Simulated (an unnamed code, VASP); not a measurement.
Two plane-wave programs on Ba5HfO2

```
Ba Hf O
1.0
     3.57027    2.06130    4.89983
    -3.57027    2.06130    4.89983
     0.00000   -4.12259    4.89983
Ba Hf O
5 1 2
Direct
  0.50000 0.50000 0.00000
  0.00000 0.50000 0.50000
  0.50000 0.00000 0.50000
  0.89513 0.89513 0.89513
  0.10487 0.10487 0.10487
  0.50000 0.50000 0.50000
  0.64235 0.64235 0.64235
  0.35765 0.35765 0.35765
```

Alike in both runs: task relaxation of cell and atoms; functional PBE; k mesh 3 × 3 × 3; occupations gaussian, width 0.2 eV; no spin polarisation.

|  | VASP | unnamed code |
| --- | --- | --- |
| version | VASP 6.6.1 | unnamed code |
| potentials or method | VASP PAW PBE potentials, release 64 (Ba_sv, Hf_pv, O), cutoff 600 eV | scalar-relativistic, plane waves, PAW |
| valence electrons in the cell | 72 | 88 |

The unnamed code gave:

| Item | Value |
| --- | --- |
| gap on the k mesh at the Fermi level, each at its own relaxed structure (eV) | none |
| relaxed volume (Å³/atom) | 45.20 |
| relaxed cell length with the largest relative difference (Å) | 7.816 |

**Question.** Estimate VASP's values.

**Answer.** gap on the k mesh at the Fermi level, each at its own relaxed structure (eV): none; relaxed volume (Å³/atom): 45.50; relaxed cell length with the largest relative difference (Å): 7.790.

A gap of «none» marks a metal or a gap that the smearing closes. VASP's potentials hold 72 valence electrons a cell and the unnamed code's 88, so a difference there can come from the potentials and not from the codes.

The k mesh is coarse, so the values compare programs but aren't converged. Spin-orbit coupling is off throughout. Noted on VASP's run: the volume moved by over 15 %.

How long it took:

- unnamed code: 47 s of wall time on 1 thread of an Intel Xeon 6975P-C (Granite Rapids), started by `dft run input.yaml --threads 1 --pin off --max-ram 2560MiB --backend cpu --events-out ev --progress --plain --runs-dir out`.

Each run was timed once on a host shared with other jobs, which can slow it. The unnamed code's time covers its whole relaxation, of 11 steps. The unnamed code was a development build.
